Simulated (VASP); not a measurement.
Here is a VASP 6.6.1 calculation.

File INCAR:

```
SYSTEM = SiF
ALGO     = Normal         ! electronic algorithm
EDIFF    = 1E-7           ! SCF threshold, eV
EDIFFG   = -0.01          ! ionic threshold
ENCUT    = 600            ! plane-wave cutoff, eV
GGA      = PE             ! functional
GGA_COMPAT= .FALSE.      
IBRION   = 2              ! ionic algorithm
ISIF     = 3              ! what is computed and relaxed
ISMEAR   = 0              ! smearing method
LASPH    = .TRUE.         ! aspherical terms in the spheres
LCHARG   = .FALSE.        ! write CHGCAR
LREAL    = .FALSE.        ! projectors in reciprocal space
LWAVE    = .FALSE.        ! write WAVECAR
NELM     = 120            ! most SCF steps
NELMIN   = 4            
NSW      = 100            ! ionic steps
PREC     = Accurate       ! precision mode
SIGMA    = 0.1            ! smearing width, eV
```

Contents of KPOINTS:

```
k-points
0
G
  18 18 18
  0 0 0
```

File POSCAR:

```
SiF
1.0
    0.0000000000      2.6534840160      2.6534840160
    2.6534840160      0.0000000000      2.6534840160
    2.6534840160      2.6534840160      0.0000000000
Si F
1 1
Direct
    0.0000000000      0.0000000000      0.0000000000
    0.2500000000      0.2500000000      0.2500000000
```

Potentials or basis: VASP PAW PBE potentials, release 64 (Si, F).

Run with:

```bash
$ cat potpaw_PBE.64/Si/POTCAR potpaw_PBE.64/F/POTCAR > POTCAR
$ mpirun -np 1 vasp_std > vasp.out
```

(1) What does it give for the band gap on the k mesh?

(2) Predict the relaxed volume.

(3) What does it give for the relaxed cell?

(4) What does it give for the space group after relaxing (to 0.1 Å)?

## Answers

(1) zero (an odd number of electrons rules out a gap without spin polarisation).

(2) 18.63 Å³/atom.

(3) a = 3.749 Å, b = 3.749 Å, c = 3.749 Å, α = 60.00°, β = 60.00°, γ = 60.00°.

(4) F-43m (No. 216).

Caveat: an odd number of electrons without spin polarisation forces a metal; a magnetic or distorted state may lie lower.

The PBE cell relaxation behind this (2 atoms in its input) took 2.5 min on one MPI rank of Intel Xeon (Emerald Rapids). The host was shared, so the time is rough.
